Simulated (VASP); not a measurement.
A run of VASP 6.6.1:

INCAR

```
  PREC = Accurate
  ENCUT = 500
  EDIFF = 1E-6
  ISMEAR = -1
  SIGMA = 0.1
  LREAL = F
  LASPH = T
  NELM = 120
  ALGO = Normal
  ISIF = 2
  LWAVE = F
  LCHARG = F
  NBANDS = 21
  GGA_COMPAT = F
```

Contents of KPOINTS:

```
Automatic mesh
0
Gamma
  10 10 10
```

File POSCAR:

```
Sn
1.0
    0.0000000000      3.2377673263      3.2377673263
    3.2377673263      0.0000000000      3.2377673263
    3.2377673263      3.2377673263      0.0000000000
Sn
2
Direct
    0.5000000000      0.5000000000      0.5000000000
    0.7500000000      0.7500000000      0.7500000000
```

Potentials or basis: VASP PAW LDA potentials, release 64 (Sn_d).

The run is started by

```sh
$ cat potpaw_LDA.64/Sn_d/POTCAR > POTCAR
$ mpirun -np 1 vasp_std > vasp.out
```

Hardware: 1 thread of Intel Xeon 8481C, on a shared host.

Task: How long does it take, and how much memory?

Result: Run time: 59 s on 1 thread of Intel Xeon 8481C (shared host), peak memory 0.19 GiB. Counts: scf iterations 11, k points 47.
